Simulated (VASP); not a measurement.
The system is MoH6.

```xyz
7
Lattice="2.9000 0.0000 0.0000 -1.4500 2.5115 0.0000 0.0000 0.0000 8.4600" Properties=species:S:1:pos:R:3 pbc="T T T"
H     1.4500    0.8372    7.5294
H     0.0000    1.6743    0.9306
H     0.0000    1.6743    3.0118
H     0.0000    1.6743    3.7562
H     1.4500    0.8372    5.4482
H     1.4500    0.8372    4.7038
Mo    0.0000    0.0000    0.0000
```

```yaml
Program: VASP 6.6.1
Task: relaxation of cell and atoms
Functional: PBE
Potentials_or_basis: VASP PAW PBE potentials, release 64 (H, Mo_sv)
Cutoff: 600 eV
k_mesh: 5 × 5 × 2
Occupations: gaussian, width 0.15 eV
Spin: no spin polarisation
```

At the start: pressure -0.2 GPa; volume 8.80 Å³/atom.

Question: Where does the relaxation end?

Answer: Over 28 steps the energy falls by 55.6 meV/atom and the volume is 10.30 Å³/atom (+17.1 %); space group P-3m1 (No. 164, to 0.1 Å) before and after.

The path:
| step | energy change (eV) | largest force (eV/Å) | pressure (GPa) | volume (Å³) |
| --- | --- | --- | --- | --- |
| 1 | 0.0000 | 0.3356 | -0.18 | 61.62 |
| 2 | -0.0758 | 0.7804 | -0.58 | 61.51 |
| 3 | -0.1037 | 1.5320 | -0.87 | 61.35 |
| 4 | -0.1270 | 1.4733 | -0.61 | 61.30 |
| 5 | -0.1886 | 1.2868 | 0.19 | 61.14 |
| 6 | -0.2677 | 0.8523 | 2.04 | 60.76 |
| 7 | -0.1836 | 0.4601 | 6.92 | 59.78 |
| 8 | -0.2835 | 0.5124 | 3.17 | 60.54 |
| 9 | -0.2953 | 0.2806 | 2.90 | 60.87 |
| 10 | -0.3037 | 0.3498 | 2.45 | 61.47 |
| 11 | -0.3118 | 0.1947 | 1.52 | 62.05 |
| 12 | -0.3163 | 0.2074 | 0.06 | 63.01 |
| 13 | -0.3193 | 0.1401 | -0.02 | 63.25 |
| 14 | -0.3256 | 0.2083 | -0.24 | 63.99 |
| 15 | -0.3257 | 0.6385 | -0.58 | 65.46 |
| 16 | -0.3277 | 0.4289 | -0.41 | 64.75 |
| 17 | -0.3291 | 0.4109 | -0.46 | 64.84 |
| 18 | -0.3329 | 0.3570 | -0.62 | 65.12 |
| 19 | -0.3396 | 0.2511 | -0.93 | 65.67 |
| 20 | -0.3491 | 0.1850 | -1.51 | 66.79 |
| 21 | -0.3546 | 0.4034 | -2.53 | 69.04 |
| 22 | -0.3599 | 0.3488 | -2.42 | 69.45 |
| 23 | -0.3722 | 0.1714 | -2.08 | 70.69 |
| 24 | -0.3793 | 0.2795 | -1.29 | 73.15 |
| 25 | -0.3799 | 0.1884 | -1.46 | 72.59 |
| 26 | -0.3845 | 0.0607 | -1.26 | 72.53 |
| 27 | -0.3872 | 0.1969 | -0.94 | 72.42 |
| 28 | -0.3894 | 0.0334 | -0.27 | 72.13 |

Final structure:
```
H Mo
1.0
     2.78181    0.00000    0.00000
    -1.39090    2.40911    0.00000
     0.00000    0.00000   10.76230
H Mo
6 1
Direct
  0.66667 0.33333 0.89638
  0.33333 0.66667 0.10362
  0.33333 0.66667 0.34954
  0.33333 0.66667 0.41905
  0.66667 0.33333 0.65046
  0.66667 0.33333 0.58095
  0.00000 0.00000 0.00000
```

Caveat: the k points lie up to 0.52 Å⁻¹ apart in the final cell, too coarse for converged energies and pressures of a metal; the volume moved by over 15 % at a fixed basis, so the end points are rough; the relaxation stopped at a loose force limit of 0.08 eV/Å, so its end isn't a converged minimum.

Time and hardware: the PBE cell relaxation behind this (7 atoms in its input) took 4.6 min (wall time) on one MPI rank of Intel Xeon 8481C. The command was `mpirun -np 1 vasp_std > vasp.out`. The host was shared with other jobs, which can slow a run.
